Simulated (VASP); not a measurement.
# TeCl2F6 (I4/mmm) in VASP: single point with PBEsol+D3(BJ)

Aim: the single point of TeCl2F6 with PBEsol+D3(BJ).

All numbers are computed with VASP 6.6.1; they aren't measurements. Logs are shortened: lines on timing, memory, paths and dates and some standing lists are left out, and cuts for length are marked.

## Step 1: The cell of the first run

The typed cell holds 9 atoms: a = 5.850 Å, b = 5.850 Å, c = 5.850 Å, α = 60.00°, β = 60.00°, γ = 90.00°.

## Step 2: Single point, PBEsol+D3(BJ)

INCAR

```
  ALGO = Normal
  AMIX = 0.1
  AMIX_MAG = 0.4
  BMIX = 1E-4
  BMIX_MAG = 1E-4
  EDIFF = 1E-6
  ENCUT = 800
  GGA = PS
  GGA_COMPAT = False
  ISIF = 2
  ISMEAR = -5
  IVDW = 12
  KPAR = 4
  LASPH = True
  LCHARG = False
  LREAL = False
  LWAVE = False
  NBANDS = 41
  NELM = 300
  PREC = Accurate
  SIGMA = 0.1
```

KPOINTS

```
k-points
0
Gamma
  4 4 4
```

POSCAR

```
TeCl2F6
1.0
    0.0000000000      5.8498490000      0.0000000000
    5.8498490000      0.0000000000      0.0000000000
    2.9249240000      2.9249240000     -4.1365040000
Te Cl F
1 2 6
Direct
    0.0000000000      0.0000000000      0.0000000000
    0.2500000000      0.7500000000      0.5000000000
    0.7500000000      0.2500000000      0.5000000000
    0.2500000000      0.2500000000      0.5000000000
    0.7500000000      0.7500000000      0.5000000000
    0.2510000000      0.2510000000      0.0000000000
    0.2510000000      0.7490000000      0.0000000000
    0.7490000000      0.7490000000      0.0000000000
    0.7490000000      0.2510000000      0.0000000000
```

Potentials or basis: VASP PAW PBE potentials, release 64 (Te, Cl, F).

Run with:

```
> cat potpaw_PBE.64/Te/POTCAR potpaw_PBE.64/Cl/POTCAR potpaw_PBE.64/F/POTCAR > POTCAR
> mpirun -np 4 vasp_std > vasp.out
```

OUTCAR:

```text
AMIX = 0.1
   AMIX_MAG = 0.4
   EDIFF = 1E-6
   ENCUT = 800
   GGA = PS
   ISIF = 2
   ISMEAR = -5
   IVDW = 12
   LASPH = True
   LREAL = False
   NELM = 300
   PREC = Accurate
 IVDW          = 12

 ion  position               nearest neighbor table
   1  0.000  0.000  0.000-   5 2.07   4 2.07   7 2.08   8 2.08   9 2.08   6 2.08
   2  0.250  0.750  0.500-
   3  0.750  0.250  0.500-
   4  0.250  0.250  0.500-   1 2.07
   5  0.750  0.750  0.500-   1 2.07
   6  0.251  0.251  0.000-   1 2.08
   7  0.251  0.749  0.000-   1 2.08
   8  0.749  0.749  0.000-   1 2.08
   9  0.749  0.251  0.000-   1 2.08

  LATTYP: Found a face centered cubic cell.
 ALAT       =     8.2729711898

  Lattice vectors:

 A1 = (   2.9249240000,   2.9249240000,  -4.1365040000)
 A2 = (  -2.9249250000,   2.9249240000,  -4.1365040000)
 A3 = (   0.0000000000,   5.8498490000,   0.0000000000)

Analysis of symmetry for initial positions (statically):
=====================================================================
 Subroutine PRICEL returns:
 Original cell was already a primitive cell.

 Routine SETGRP: Setting up the symmetry group for a
 face centered cubic supercell.

 Subroutine GETGRP returns: Found 16 space group operations
 (whereof 16 operations were pure point group operations)
 out of a pool of 48 trial point group operations.

The static configuration has the point symmetry D_4h.

Analysis of symmetry for dynamics (positions and initial velocities):
=====================================================================
 Subroutine PRICEL returns:
 Original cell was already a primitive cell.

 Routine SETGRP: Setting up the symmetry group for a
 face centered cubic supercell.

 Subroutine GETGRP returns: Found 16 space group operations
 (whereof 16 operations were pure point group operations)
 out of a pool of 48 trial point group operations.

The dynamic configuration has the point symmetry D_4h.

 Subroutine INISYM returns: Found 16 space group operations
 (whereof 16 operations are pure point group operations),
 and found     1 'primitive' translations

----------------------------------------------------------------------------------------

                                     Primitive cell

  volume of cell :     141.5542

  direct lattice vectors                    reciprocal lattice vectors
     0.000000000  5.849849000  0.000000000     0.000000000  0.170944583  0.120874998
     5.849849000  0.000000000  0.000000000     0.170944583  0.000000000  0.120874998
     2.924924000  2.924924000 -4.136504000     0.000000000  0.000000000 -0.241750038

  length of vectors
     5.849849000  5.849849000  5.849874029     0.209362881  0.209362881  0.241750038

  position of ions in fractional coordinates (direct lattice)
     0.000000000  0.000000000  0.000000000
     0.250000000  0.750000000  0.500000000
     0.750000000  0.250000000  0.500000000
     0.250000000  0.250000000  0.500000000
     0.750000000  0.750000000  0.500000000
     0.251000000  0.251000000  0.000000000
     0.251000000  0.749000000  0.000000000
     0.749000000  0.749000000  0.000000000
     0.749000000  0.251000000  0.000000000

  ion indices of the primitive-cell ions
   primitive index   ion index
                 1           1
                 2           2
                 3           3
                 4           4
                 5           5
                 6           6
                 7           7
                 8           8
                 9           9

----------------------------------------------------------------------------------------

 KPOINTS: k-points

Automatic generation of k-mesh.
 Grid dimensions read from file:
 generate k-points for:    4    4    4

 Generating k-lattice:

  Cartesian coordinates                     Fractional coordinates (reciprocal lattice)
     0.000000000  0.042736146  0.030218750     0.250000000  0.000000000  0.000000000
     0.042736146  0.000000000  0.030218750     0.000000000  0.250000000  0.000000000
     0.000000000  0.000000000 -0.060437510     0.000000000  0.000000000  0.250000000

  Length of vectors
     0.052340720  0.052340720  0.060437510

  Shift w.r.t. Gamma in fractional coordinates (k-lattice)
     0.000000000  0.000000000  0.000000000

 TETIRR: Found     80 inequivalent tetrahedra from      384

 Subroutine IBZKPT returns following result:
 ===========================================

 Found     13 irreducible k-points:

 Following reciprocal coordinates:
            Coordinates               Weight
  0.000000  0.000000  0.000000      1.000000
  0.250000  0.000000 -0.000000      8.000000
  0.500000  0.000000 -0.000000      4.000000
  0.250000  0.250000 -0.000000      8.000000
  0.500000  0.250000  0.000000     16.000000
 -0.250000  0.250000  0.000000      4.000000
  0.500000  0.500000 -0.000000      2.000000
  0.000000  0.000000  0.250000      2.000000
  0.500000  0.000000  0.250000      4.000000
 -0.250000  0.000000  0.250000      8.000000
  0.500000  0.500000  0.250000      2.000000
 -0.250000 -0.250000  0.250000      4.000000
  0.000000  0.000000  0.500000      1.000000
   k-points           NKPTS =     13   k-points in BZ     NKDIM =     13   number of bands    NBANDS=     41
   number of dos      NEDOS =    301   number of ions     NIONS =      9
   total plane-waves  NPLWV = 157464
   dimension x,y,z NGX =    54 NGY =   54 NGZ =   54
   dimension x,y,z NGXF=   108 NGYF=  108 NGZF=  108
   ions per type =               1   2   6
   NGX,Y,Z   is equivalent  to a cutoff of  15.35, 15.35, 15.35 a.u.
   NGXF,Y,Z  is equivalent  to a cutoff of  30.69, 30.69, 30.69 a.u.
 SYSTEM =  unknown system
   PREC   = accura    normal or accurate (medium, high low for compatibility)
   ISTART =      0    job   : 0-new  1-cont  2-samecut
   ICHARG =      2    charge: 1-file 2-atom 10-const
   ISPIN  =      1    spin polarized calculation?
   LNONCOLLINEAR =      F non collinear calculations
   LSORBIT =      F    spin-orbit coupling
   LASPH  =      T    aspherical Exc in radial PAW
   ENCUT  =  800.0 eV  58.80 Ry    7.67 a.u.  13.49 13.49 13.49*2*pi/ulx,y,z
   NELM   =    300;   NELMIN=  2; NELMDL= -5     # of ELM steps
   EDIFF  = 0.1E-05   stopping-criterion for ELM
   LREAL  =      F    real-space projection
   EDIFFG = 0.1E-04   stopping-criterion for IOM
   NSW    =      0    number of steps for IOM
   IBRION =     -1    ionic relax: 0-MD 1-quasi-New 2-CG
   NFREE  =      0    steps in history (QN), initial steepest desc. (CG)
   ISIF   =      2    stress and relaxation
   ISYM   =      2    0-nonsym 1-usesym 2-fastsym
   POTIM  = 0.5000    time-step for ionic-motion
   TEBEG  =    0.0;   TEEND  =   0.0 temperature during run
   PSTRESS=    0.0 pullay stress
   NELECT =      62.0000    total number of electrons
   NUPDOWN=      -1.0000    fix difference up-down
   EMIN   =  10.00;   EMAX   =-10.00  energy-range for DOS
   EFERMI =   0.00;   METHOD = LEGACY
   ISMEAR =    -5;   SIGMA  =   0.10  broadening in eV -4-tet -1-fermi 0-gaus
   EFERMI_NEDOS =   21; number of points for ismear=-14 and -15
   IALGO  =     38    algorithm
   IMIX   =      4    mixing-type and parameters
     AMIX     =   0.10;   BMIX     =  0.00
     AMIX_MAG =   0.40;   BMIX_MAG =  0.00
  volume/ion in A,a.u.               =      15.73       106.14
  Fermi-wavevector in a.u.,A,eV,Ry     =   1.243267  2.349434 21.030706  1.545713
  Thomas-Fermi vector in A             =   2.377585
   LORBIT       =      0    0 simple, 1 ext, 2 COOP (PROOUT), +10 PAW based schemes
   GGA     = PS    functional components
   LHFCALC =     F    Hartree Fock is set to
   AEXX    =    0.0000 exact exchange contribution
   IVDW    =    12    specifies the selected vdW correction
   LEPSILON=     F    determine dielectric tensor
   LRPA    =     F    only Hartree local field effects (RPA)
 non-spin polarized calculation
 Fermi weights with tetrahedron method with Bloechl corrections
  energy-cutoff  :      800.00
  volume of cell :      141.55
 maximum number of plane-waves:      7391
 NGX is ok and might be reduce to    54

 number of electron      62.0000011 magnetization

 Free energy of the ion-electron system (eV)
  ---------------------------------------------------
  ext. energy  EPLUGINS =         0.00000000
  ---------------------------------------------------
  free energy    TOTEN  =       -26.88584272 eV

  energy without entropy =      -26.88584272  energy(sigma->0) =      -26.88584272

 E-fermi :  -0.0469     XC(G=0):  -9.4816

 val. band max:       -0.0167997893   @ k =   0.5000   0.0000  -0.0000
 cond. band min:      -0.0432960877   @ k =   0.0000   0.0000   0.2500
 fundamental gap:     -0.0264962984
 Fermi energy:        -0.0468689158

 k-point     1 :       0.0000    0.0000    0.0000
  band No.  band energies     occupation
      1     -22.4337      2.00000
      2     -21.7257      2.00000
      3     -21.6864      2.00000
      4     -21.6864      2.00000
      5     -21.3883      2.00000
      6     -21.3679      2.00000
[... 33 lines left out ...]
     40      11.8365      0.00000
     41      11.8547      0.00000

 k-point     2 :       0.2500    0.0000   -0.0000
  band No.  band energies     occupation
      1     -22.3853      2.00000
      2     -21.7602      2.00000
      3     -21.6867      2.00000
      4     -21.6649      2.00000
      5     -21.4121      2.00000
      6     -21.3923      2.00000
[... 33 lines left out ...]
     40      11.8240      0.00000
     41      11.8432      0.00000

 k-point     3 :       0.5000    0.0000   -0.0000
  band No.  band energies     occupation
      1     -22.3265      2.00000
      2     -21.8235      2.00000
      3     -21.6643      2.00000
      4     -21.6388      2.00000
      5     -21.4402      2.00000
      6     -21.4213      2.00000
[... 33 lines left out ...]
     40      11.9219      0.00000
     41      12.3924      0.00000

 k-point     4 :       0.2500    0.2500   -0.0000
  band No.  band energies     occupation
      1     -22.3304      2.00000
      2     -21.7823      2.00000
      3     -21.6950      2.00000
      4     -21.6566      2.00000
      5     -21.4380      2.00000
      6     -21.4123      2.00000
[... 341 lines left out ...]
     40      12.0429      0.00000
     41      12.6726      0.00000

 k-point    12 :      -0.2500   -0.2500    0.2500
  band No.  band energies     occupation
      1     -22.2917      2.00000
      2     -21.7389      2.00000
      3     -21.7229      2.00000
      4     -21.6997      2.00000
      5     -21.4652      2.00000
      6     -21.4051      2.00000
[... 33 lines left out ...]
     40      12.0655      0.00000
     41      12.6703      0.00000

 k-point    13 :       0.0000    0.0000    0.5000
  band No.  band energies     occupation
      1     -22.2931      2.00000
      2     -21.7445      2.00000
      3     -21.6940      2.00000
      4     -21.6940      2.00000
      5     -21.5343      2.00000
      6     -21.3635      2.00000
[... 33 lines left out ...]
     40      11.7038      0.00000
     41      12.0625      0.00000

------------------------ aborting loop because EDIFF is reached ----------------------------------------

 Edisp (eV)   -0.77708

 E8    (eV) :    -0.4253

  FORCE on cell =-STRESS in cart. coord.  units (eV):
  Direction    XX          YY          ZZ          XY          YZ          ZX
  --------------------------------------------------------------------------------------
  -------------------------------------------------------------------------------------
  Total      -9.59967    -9.59967    -9.47603    -0.00000    -0.00000    -0.00000
  in kB    -108.65360  -108.65360  -107.25422    -0.00000    -0.00001    -0.00001
  external pressure =     -108.19 kB  Pullay stress =        0.00 kB

 VOLUME and BASIS-vectors are now :
 -----------------------------------------------------------------------------
  energy-cutoff  :      800.00
  volume of cell :      141.55
      direct lattice vectors                 reciprocal lattice vectors
     0.000000000  5.849849000  0.000000000     0.000000000  0.170944583  0.120874998
     5.849849000  0.000000000  0.000000000     0.170944583  0.000000000  0.120874998
     2.924924000  2.924924000 -4.136504000     0.000000000  0.000000000 -0.241750038

 POSITION                                       TOTAL-FORCE (eV/Angst)
 -----------------------------------------------------------------------------------
      0.00000      0.00000      0.00000        -0.000000      0.000000      0.000000
      5.84985      2.92492     -2.06825        -0.000000      0.000000      0.000000
      2.92492      5.84985     -2.06825        -0.000000      0.000000      0.000000
      2.92492      2.92492     -2.06825        -0.000000     -0.000000     -2.497493
      5.84985      5.84985     -2.06825         0.000000      0.000000      2.497493
      1.46831      1.46831      0.00000        -1.798798     -1.798798     -0.000000
      4.38154      1.46831      0.00000         1.798798     -1.798798      0.000000
      4.38154      4.38154      0.00000         1.798798      1.798798      0.000000
      1.46831      4.38154      0.00000        -1.798798      1.798798     -0.000000
 -----------------------------------------------------------------------------------
    total drift:                                0.000000     -0.000000      0.000000

  FREE ENERGIE OF THE ION-ELECTRON SYSTEM (eV)
  ---------------------------------------------------
  free  energy   TOTEN  =       -27.6629208456 eV

  energy  without entropy=      -27.6629208456  energy(sigma->0) =      -27.66292085
```

It took 3.7 min on 4 MPI ranks of Intel Xeon 6975P-C (Granite Rapids), shared host; peak memory 0.45 GiB.

Results:

```yaml
Free_energy: -27.6629 eV
Pressure: -10.8 GPa
Largest_force: 2.544 eV/Å
Band_gap_on_the_k_mesh: zero (bands 31 and 32 overlap by 0.33 eV)
Dispersion_energy_per_atom: -0.086 eV
```

Forces in eV/Å, atoms in the order of the input:
```
Te   0.000  0.000  0.000
Cl   0.000  0.000  0.000
Cl   0.000  0.000  0.000
F    0.000  0.000 -2.497
F    0.000  0.000  2.497
F   -1.799 -1.799  0.000
F    1.799 -1.799  0.000
F    1.799  1.799  0.000
F   -1.799  1.799  0.000
```

Levels at points of the mesh, in eV from the Fermi level:
```tsv
k point	band 27	band 28	band 29	band 30	band 31	band 32	band 33	band 34	band 35	band 36
(0.00, 0.00, 0.00)	-0.55	0.16	0.16	0.16	0.20	0.20	0.20	4.61	4.61	4.67
(0.50, 0.00, 0.00)	-0.73	-0.69	0.03	0.03	0.03	0.03	0.11	4.62	5.03	5.08
(0.50, 0.50, 0.00)	-0.95	-0.49	-0.16	-0.16	-0.10	-0.10	0.25	5.01	5.01	5.08
(0.00, 0.00, 0.50)	-0.95	-0.50	-0.17	-0.17	-0.10	-0.10	0.25	5.01	5.01	5.07
```

Caveat: three body term missing; the cell stands under tension; the PAW data sets were made with another functional, which shifts forces and pressure a little; spin-orbit coupling is left out, which moves the levels of the heavy elements; tetrahedron occupations give inexact forces and stress in metals.
